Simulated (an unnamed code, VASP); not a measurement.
**ZnMo2Se4: VASP beside the unnamed code**

The input INCAR:

```
SYSTEM = ZnMo2Se4
ALGO = Normal
EDIFF = 1E-6
ENCUT = 520
GGA = PE
ISIF = 2
ISMEAR = -1
LASPH = .True.
LCHARG = .False.
LREAL = .False.
LWAVE = .False.
NBANDS = 41
NELM = 60
PREC = Accurate
SIGMA = 0.05
```

KPOINTS

```
k-points
0
Gamma
  9 9 2
  0 0 0
```

POSCAR

```
ZnMo2Se4
1.0
    3.2685890344      0.0000000000      0.0000000000
   -1.6342945173      2.8306811383      0.0000000000
    0.0000000000      0.0000000000     17.6338158775
Mo Se Zn
2 4 1
Direct
    0.6666666667      0.3333333333      0.2392630000
    0.0000000000      0.0000000000      0.7732790000
    0.0000000000      0.0000000000      0.3332870000
    0.6666666667      0.3333333333      0.6788960000
    0.6666666667      0.3333333333      0.8669470000
    0.0000000000      0.0000000000      0.1453890000
    0.0000000000      0.0000000000      0.5199400000
```

input.yaml

```yaml
crystal:
  lattice:
    - [3.2685890344, 0.0, 0.0]
    - [-1.6342945173, 2.8306811383, 0.0]
    - [0.0, 0.0, 17.6338158775]
  atoms:
    - { symbol: Mo, position: [0.6666666667, 0.3333333333, 0.239263] }
    - { symbol: Mo, position: [0.0, 0.0, 0.773279] }
    - { symbol: Se, position: [0.0, 0.0, 0.333287] }
    - { symbol: Se, position: [0.6666666667, 0.3333333333, 0.678896] }
    - { symbol: Se, position: [0.6666666667, 0.3333333333, 0.866947] }
    - { symbol: Se, position: [0.0, 0.0, 0.145389] }
    - { symbol: Zn, position: [0.0, 0.0, 0.51994] }
hamiltonian:
  xc: pbe
  pseudopotentials: { kind: paw }
kpoints:
  mp_grid: { grid: [9, 9, 2] }
scf:
  occupations: { method: fermi_dirac, width: 0.05 }
output:
  forces: true
  stress: true
  eigenvalues: true
  write_density: true
  write_potential: true
  elf: true
  volumetric_format: npy
```

Alike in both runs: task single point; functional PBE; k mesh 9 × 9 × 2; occupations fermi-dirac, width 0.05 eV; no spin polarisation.

```csv
,VASP,unnamed code
version,VASP 6.6.1,unnamed code
potentials or method,"VASP PAW PBE potentials, release 64 (Mo_sv, Se, Zn)",unnamed-code PAW
plane-wave cutoff (eV),520,420
valence electrons in the cell,64,104
```

The unnamed code gave:

| Quantity | Value |
| --- | --- |
| gap on the k mesh at the Fermi level (eV) | 0.17 |
| least direct gap on the mesh (eV) | 0.21 |
| pressure (GPa) | 3.4 |
| traceless stress, the component that is largest in VASP (GPa) | 0.46 |
| rms of the force components (eV/Å) | 0.230 |

Q: Estimate VASP's values.

A: gap on the k mesh at the Fermi level (eV): 0.17; least direct gap on the mesh (eV): 0.21; pressure (GPa): 3.6; traceless stress, the component that is largest in VASP (GPa): 0.51; rms of the force components (eV/Å): 0.246.

Atom by atom the forces differ by 0.017 eV/Å (rms over components). With one functional, cell and mesh, what is left measures potentials, basis and numerics. VASP's potentials hold 64 valence electrons a cell and the unnamed code's 104, so a difference there can come from the potentials and not from the codes.

Noted on the unnamed code's run: odd divisions of the mesh miss points on the zone boundary, where band edges often lie, so the gap on the mesh can be too wide.

Run times:

- unnamed code: 11 s of wall time on 4 threads of an Arm Neoverse V1, started by `dft run input.yaml --threads 4 --pin off --max-ram 10240MiB --backend cpu --events-out ev --progress --plain --runs-dir out`.

Each time is that of a single run on a shared host, so it is rough. A time includes anything else that the run computed. The unnamed code was a development build.
